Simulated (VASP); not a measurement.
# Pb (Fm-3m) in VASP: single point with LDA

Aim: the single point of Pb with LDA.

Program: VASP 6.6.1. These are calculated values, not measurements. Logs are shortened: lines on timing, memory, paths and dates and some standing lists are left out, and cuts for length are marked.

**1. The cell of the first run**

The structure is cubic, space group Fm-3m (No. 225). The conventional cell has a = 4.875 Å, b = 4.875 Å, c = 4.875 Å, α = 90.00°, β = 90.00°, γ = 90.00°. Pb (site symmetry m-3m) has 12 Pb at 3.45 Å within 4.5 Å.

**2. Single point, LDA**

File INCAR:

```
PREC = Accurate ; ENCUT = 500
EDIFF = 1E-6 ; ISMEAR = -1
SIGMA = 0.1 ; LREAL = F
LASPH = T ; NELM = 120
ALGO = Normal ; ISIF = 2
LWAVE = F ; LCHARG = T
LELF = T ; LVHAR = T
NBANDS = 13 ; GGA_COMPAT = F
```

File KPOINTS:

```
regular mesh
0
Gamma
  18 18 18
```

File POSCAR:

```
Pb
1.0
    0.0000000000      2.4376405229      2.4376405229
    2.4376405229      0.0000000000      2.4376405229
    2.4376405229      2.4376405229      0.0000000000
Pb
1
Direct
    0.0000000000      0.0000000000      0.0000000000
```

Potentials or basis: VASP PAW LDA potentials, release 64 (Pb_d).

On the command line:

```console
$ cat potpaw_LDA.64/Pb_d/POTCAR > POTCAR
$ mpirun -np 1 vasp_std > vasp.out
```

OUTCAR:

```text
PREC = Accurate
   ENCUT = 500
   EDIFF = 1E-6
   ISMEAR = -1
   LREAL = F
   LASPH = T
   NELM = 120
   ISIF = 2

 ion  position               nearest neighbor table
   1  0.000  0.000  0.000-

  LATTYP: Found a face centered cubic cell.
 ALAT       =     4.8752810458

  Lattice vectors:

 A1 = (   0.0000000000,   2.4376405229,   2.4376405229)
 A2 = (   2.4376405229,   0.0000000000,   2.4376405229)
 A3 = (   2.4376405229,   2.4376405229,   0.0000000000)

Analysis of symmetry for initial positions (statically):
=====================================================================
 Subroutine PRICEL returns:
 Original cell was already a primitive cell.

 Routine SETGRP: Setting up the symmetry group for a
 face centered cubic supercell.

 Subroutine GETGRP returns: Found 48 space group operations
 (whereof 48 operations were pure point group operations)
 out of a pool of 48 trial point group operations.

The static configuration has the point symmetry O_h .

Analysis of symmetry for dynamics (positions and initial velocities):
=====================================================================
 Subroutine PRICEL returns:
 Original cell was already a primitive cell.

 Routine SETGRP: Setting up the symmetry group for a
 face centered cubic supercell.

 Subroutine GETGRP returns: Found 48 space group operations
 (whereof 48 operations were pure point group operations)
 out of a pool of 48 trial point group operations.

The dynamic configuration has the point symmetry O_h .

 Subroutine INISYM returns: Found 48 space group operations
 (whereof 48 operations are pure point group operations),
 and found     1 'primitive' translations

----------------------------------------------------------------------------------------

                                     Primitive cell

  volume of cell :      28.9694

  direct lattice vectors                    reciprocal lattice vectors
     0.000000000  2.437640523  2.437640523    -0.205116380  0.205116380  0.205116380
     2.437640523  0.000000000  2.437640523     0.205116380 -0.205116380  0.205116380
     2.437640523  2.437640523  0.000000000     0.205116380  0.205116380 -0.205116380

  length of vectors
     3.447344288  3.447344288  3.447344288     0.355271992  0.355271992  0.355271992

  position of ions in fractional coordinates (direct lattice)
     0.000000000  0.000000000  0.000000000

  ion indices of the primitive-cell ions
   primitive index   ion index
                 1           1

----------------------------------------------------------------------------------------

 KPOINTS: regular mesh

Automatic generation of k-mesh.
 Grid dimensions read from file:
 generate k-points for:   18   18   18

 Generating k-lattice:

  Cartesian coordinates                     Fractional coordinates (reciprocal lattice)
    -0.011395354  0.011395354  0.011395354     0.055555556  0.000000000  0.000000000
     0.011395354 -0.011395354  0.011395354     0.000000000  0.055555556  0.000000000
     0.011395354  0.011395354 -0.011395354     0.000000000  0.000000000  0.055555556

  Length of vectors
     0.019737333  0.019737333  0.019737333

  Shift w.r.t. Gamma in fractional coordinates (k-lattice)
     0.000000000  0.000000000  0.000000000

 Subroutine IBZKPT returns following result:
 ===========================================

 Found    195 irreducible k-points:

 Following reciprocal coordinates:
            Coordinates               Weight
  0.000000  0.000000  0.000000      1.000000
  0.055556  0.000000  0.000000      8.000000
  0.111111  0.000000  0.000000      8.000000
  0.166667  0.000000  0.000000      8.000000
  0.222222  0.000000  0.000000      8.000000
  0.277778  0.000000  0.000000      8.000000
[... 16 lines left out ...]
 -0.277778  0.055556  0.000000     24.000000
 -0.222222  0.055556  0.000000     24.000000
 [... further k-points ...]
   k-points           NKPTS =    195   k-points in BZ     NKDIM =    195   number of bands    NBANDS=     13
   number of dos      NEDOS =    301   number of ions     NIONS =      1
   total plane-waves  NPLWV =  21952
   dimension x,y,z NGX =    28 NGY =   28 NGZ =   28
   dimension x,y,z NGXF=    56 NGYF=   56 NGZF=   56
   ions per type =               1
   NGX,Y,Z   is equivalent  to a cutoff of  13.50, 13.50, 13.50 a.u.
   NGXF,Y,Z  is equivalent  to a cutoff of  27.01, 27.01, 27.01 a.u.
 SYSTEM =  unknown system
   PREC   = accura    normal or accurate (medium, high low for compatibility)
   ISTART =      0    job   : 0-new  1-cont  2-samecut
   ICHARG =      2    charge: 1-file 2-atom 10-const
   ISPIN  =      1    spin polarized calculation?
   LNONCOLLINEAR =      F non collinear calculations
   LSORBIT =      F    spin-orbit coupling
   LASPH  =      T    aspherical Exc in radial PAW
   ENCUT  =  500.0 eV  36.75 Ry    6.06 a.u.   6.29  6.29  6.29*2*pi/ulx,y,z
   NELM   =    120;   NELMIN=  2; NELMDL= -5     # of ELM steps
   EDIFF  = 0.1E-05   stopping-criterion for ELM
   LREAL  =      F    real-space projection
   EDIFFG = 0.1E-04   stopping-criterion for IOM
   NSW    =      0    number of steps for IOM
   IBRION =     -1    ionic relax: 0-MD 1-quasi-New 2-CG
   NFREE  =      0    steps in history (QN), initial steepest desc. (CG)
   ISIF   =      2    stress and relaxation
   ISYM   =      2    0-nonsym 1-usesym 2-fastsym
   POTIM  = 0.5000    time-step for ionic-motion
   TEBEG  =    0.0;   TEEND  =   0.0 temperature during run
   PSTRESS=    0.0 pullay stress
   NELECT =      14.0000    total number of electrons
   NUPDOWN=      -1.0000    fix difference up-down
   EMIN   =  10.00;   EMAX   =-10.00  energy-range for DOS
   EFERMI =   0.00;   METHOD = LEGACY
   ISMEAR =    -1;   SIGMA  =   0.10  broadening in eV -4-tet -1-fermi 0-gaus
   EFERMI_NEDOS =   21; number of points for ismear=-14 and -15
   IALGO  =     38    algorithm
   IMIX   =      4    mixing-type and parameters
     AMIX     =   0.40;   BMIX     =  1.00
     AMIX_MAG =   1.60;   BMIX_MAG =  1.00
  volume/ion in A,a.u.               =      28.97       195.49
  Fermi-wavevector in a.u.,A,eV,Ry     =   1.284708  2.427747 22.456080  1.650475
  Thomas-Fermi vector in A             =   2.416886
   LORBIT       =      0    0 simple, 1 ext, 2 COOP (PROOUT), +10 PAW based schemes
   GGA     = CA    functional components
   LHFCALC =     F    Hartree Fock is set to
   AEXX    =    0.0000 exact exchange contribution
   IVDW    =     0    specifies the selected vdW correction
   LEPSILON=     F    determine dielectric tensor
   LRPA    =     F    only Hartree local field effects (RPA)
 non-spin polarized calculation
  energy-cutoff  :      500.00
  volume of cell :       28.97
 maximum number of plane-waves:       754
 NGX is ok and might be reduce to    28

 number of electron      13.9999999 magnetization

 Free energy of the ion-electron system (eV)
  ---------------------------------------------------
  ext. energy  EPLUGINS =         0.00000000
  ---------------------------------------------------
  free energy    TOTEN  =        -4.26043492 eV

  energy without entropy =       -4.24204589  energy(sigma->0) =       -4.25124040

 E-fermi :   7.5791     XC(G=0): -10.6749

 val. band max:        7.5740158325   @ k =  -0.4444   0.2778   0.0000
 cond. band min:       7.5989344973   @ k =   0.3333   0.3333   0.0000
 fundamental gap:      0.0249186648
 Fermi energy:         7.5790826712

 k-point     1 :       0.0000    0.0000    0.0000
  band No.  band energies     occupation
      1      -9.5118      2.00000
      2      -9.5118      2.00000
      3      -9.5118      2.00000
      4      -9.3480      2.00000
      5      -9.3480      2.00000
      6      -4.5503      2.00000
      7      15.2479      0.00000
      8      15.2479      0.00000
      9      15.2479      0.00000
     10      17.3844      0.00000
     11      19.5890      0.00000
     12      20.3925      0.00000
     13      20.3925      0.00000

 k-point     2 :       0.0556    0.0000    0.0000
  band No.  band energies     occupation
      1      -9.5120      2.00000
      2      -9.5065      2.00000
      3      -9.5065      2.00000
      4      -9.3485      2.00000
      5      -9.3485      2.00000
      6      -4.4881      2.00000
      7      14.4546      0.00000
      8      15.1690      0.00000
      9      15.1690      0.00000
     10      17.2459      0.00000
     11      19.9082      0.00000
     12      20.5304      0.00000
     13      20.5304      0.00000

 k-point     3 :       0.1111    0.0000    0.0000
  band No.  band energies     occupation
      1      -9.5130      2.00000
      2      -9.4928      2.00000
      3      -9.4928      2.00000
      4      -9.3483      2.00000
      5      -9.3483      2.00000
      6      -4.3011      2.00000
      7      12.8171      0.00000
      8      14.9558      0.00000
      9      14.9558      0.00000
     10      17.0681      0.00000
     11      20.3955      0.00000
     12      20.9135      0.00000
     13      20.9135      0.00000

 k-point     4 :       0.1667    0.0000    0.0000
  band No.  band energies     occupation
      1      -9.5159      2.00000
      2      -9.4776      2.00000
      3      -9.4776      2.00000
      4      -9.3419      2.00000
      5      -9.3419      2.00000
      6      -3.9887      2.00000
      7      11.0064      0.00000
      8      14.6587      0.00000
      9      14.6587      0.00000
     10      16.9177      0.00000
     11      20.3899      0.00000
     12      21.0315      0.00000
     13      21.0316      0.00000

 k-point     5 :       0.2222    0.0000    0.0000
  band No.  band energies     occupation
      1      -9.5211      2.00000
      2      -9.4701      2.00000
      3      -9.4701      2.00000
      4      -9.3226      2.00000
      5      -9.3226      2.00000
      6      -3.5520      2.00000
      7       9.2188      0.00000
      8      14.3283      0.00000
      9      14.3283      0.00000
     10      16.8055      0.00000
     11      19.6634      0.00000
     12      20.4634      0.00000
     13      20.4634      0.00000
[... 257 lines left out ...]
 k-point    22 :      -0.3333    0.0556    0.0000
  band No.  band energies     occupation
      1      -9.5357      2.00000
      2      -9.4837      2.00000
      3      -9.4782      2.00000
      4      -9.2610      2.00000
      5      -9.2328      2.00000
      6      -2.0526      2.00000
      7       5.5318      2.00000
      8      12.6777      0.00000
      9      13.9114      0.00000
     10      16.9158      0.00000
     11      18.0723      0.00000
     12      19.2933      0.00000
     13      20.5197      0.00000

 k-point    23 :      -0.2778    0.0556    0.0000
  band No.  band energies     occupation
      1      -9.5288      2.00000
      2      -9.4737      2.00000
      3      -9.4692      2.00000
      4      -9.3002      2.00000
      5      -9.2631      2.00000
      6      -2.7343      2.00000
      7       7.0275      1.99199
      8      12.8450      0.00000
      9      14.3138      0.00000
     10      17.0609      0.00000
     11      18.4107      0.00000
     12      19.5099      0.00000
     13      21.0065      0.00000

 k-point    24 :      -0.2222    0.0556    0.0000
  band No.  band energies     occupation
      1      -9.5229      2.00000
      2      -9.4670      2.00000
      3      -9.4640      2.00000
      4      -9.3352      2.00000
      5      -9.2949      2.00000
      6      -3.3249      2.00000
      7       8.6708      0.00004
      8      13.1006      0.00000
      9      14.7198      0.00000
     10      17.1681      0.00000
     11      18.9327      0.00000
     12      19.8538      0.00000
     13      21.5560      0.00000

 [... further k-points ...]

------------------------ aborting loop because EDIFF is reached ----------------------------------------

  FORCE on cell =-STRESS in cart. coord.  units (eV):
  Direction    XX          YY          ZZ          XY          YZ          ZX
  --------------------------------------------------------------------------------------
  -------------------------------------------------------------------------------------
  Total        0.0449206      0.0449206      0.0449206     -0.0000000     -0.0000000      0.0000000
  in kB        2.4843758      2.4843758      2.4843758     -0.0000000     -0.0000000      0.0000000
  external PRESSURE =       2.4843758 kB  Pullay stress =       0.0000000 kB

 VOLUME and BASIS-vectors are now :
 -----------------------------------------------------------------------------
  energy-cutoff  :      500.00
  volume of cell :       28.97
      direct lattice vectors                 reciprocal lattice vectors
     0.000000000  2.437640523  2.437640523    -0.205116380  0.205116380  0.205116380
     2.437640523  0.000000000  2.437640523     0.205116380 -0.205116380  0.205116380
     2.437640523  2.437640523  0.000000000     0.205116380  0.205116380 -0.205116380

 POSITION                                       TOTAL-FORCE (eV/Angst)
 -----------------------------------------------------------------------------------
      0.00000      0.00000      0.00000         0.000000      0.000000      0.000000
 -----------------------------------------------------------------------------------
    total drift:                               -0.000000     -0.000000     -0.000000

  FREE ENERGIE OF THE ION-ELECTRON SYSTEM (eV)
  ---------------------------------------------------
  free  energy   TOTEN  =        -4.2604349205 eV

  energy  without entropy=       -4.2420458876  energy(sigma->0) =       -4.25124040
```

Run time: 1.7 min. Hardware: 1 thread of Intel Xeon 8481C, shared host; peak memory 0.19 GiB.

What came out:

```
Free energy            : -4.2604 eV
Pressure               : 0.2 GPa
Band gap on the k mesh : zero (bands 7 and 8 overlap by 9.36 eV)
```

Caveat: spin-orbit coupling is left out, which moves the levels of the heavy elements.

The gap in the log of VASP goes by the Fermi energy; the results here count the filled bands.